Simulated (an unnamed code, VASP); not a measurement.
One calculation of Na, two programs

Contents of POSCAR:

```
Na
1.0
   -1.9449398124      1.9449398124      2.6372766800
    1.9449398124     -1.9449398124      2.6372766800
    1.8316423476      1.8316423476     -2.6372766800
Na
1
Direct
    0.0000000000      0.0000000000      0.0000000000
```

File INCAR.step1:

```
PREC = Accurate
ENCUT = 520
ISMEAR = 0
SIGMA = 0.15
LREAL = False
LASPH = True
NELM = 100
NBANDS = 10
GGA = PE
ALGO = Normal
EDIFF = 1E-4
LWAVE = True
LCHARG = False
```

File INCAR.step2:

```
PREC = Accurate
ENCUT = 520
EDIFF = 1E-6
ISMEAR = 0
SIGMA = 0.15
LREAL = False
LASPH = True
NELM = 100
ALGO = Normal
ISIF = 2
LWAVE = False
LCHARG = False
METAGGA = R2SCAN
LMIXTAU = True
NBANDS = 10
ISTART = 1
```

The input KPOINTS:

```
regular mesh
0
Gamma
  18 18 18
```

Input for the unnamed code:

```yaml
crystal:
  lattice:
    - [-1.9449398124, 1.9449398124, 2.63727668]
    - [1.9449398124, -1.9449398124, 2.63727668]
    - [1.8316423476, 1.8316423476, -2.63727668]
  atoms:
    - { symbol: Na, position: [0.0, 0.0, 0.0] }
basis:
  ecutwfc: 500
kpoints:
  mp_grid: { grid: [18, 18, 18] }
hamiltonian:
  xc: r2scan
scf:
  occupations: { method: gaussian, width: 0.15 }
output:
  forces: true
  stress: true
  eigenvalues: true
```

Change from the starting cell: strain -0.0600 x Voigt [0, 0, 0, 0, 0, 1].

Alike in both runs: task single point; functional r2SCAN; k mesh 18 × 18 × 18; occupations gaussian, width 0.15 eV; no spin polarisation.

|  | VASP | unnamed code |
| --- | --- | --- |
| version | VASP 6.6.1 | unnamed code |
| potentials or method | VASP PAW PBE potentials, release 64 (Na_pv) | scalar-relativistic, plane waves, PAW |
| plane-wave cutoff (eV) | 520 | 500 |
| valence electrons in the cell | 7 | 9 |

The unnamed code gave:

- gap on the k mesh at the Fermi level (eV): none
- pressure (GPa): 0.0
- traceless stress, the component that is largest in VASP (GPa): 0.06

Task: Estimate VASP's values.

Result: gap on the k mesh at the Fermi level (eV): none; pressure (GPa): -0.1; traceless stress, the component that is largest in VASP (GPa): 0.09.

VASP's potentials were made for PBE, not for r2SCAN. A gap of «none» marks a metal or a gap that the smearing closes. With one functional, cell and mesh, what is left measures potentials, basis and numerics. VASP's potentials hold 7 valence electrons a cell and the unnamed code's 9, so a difference there can come from the potentials and not from the codes.
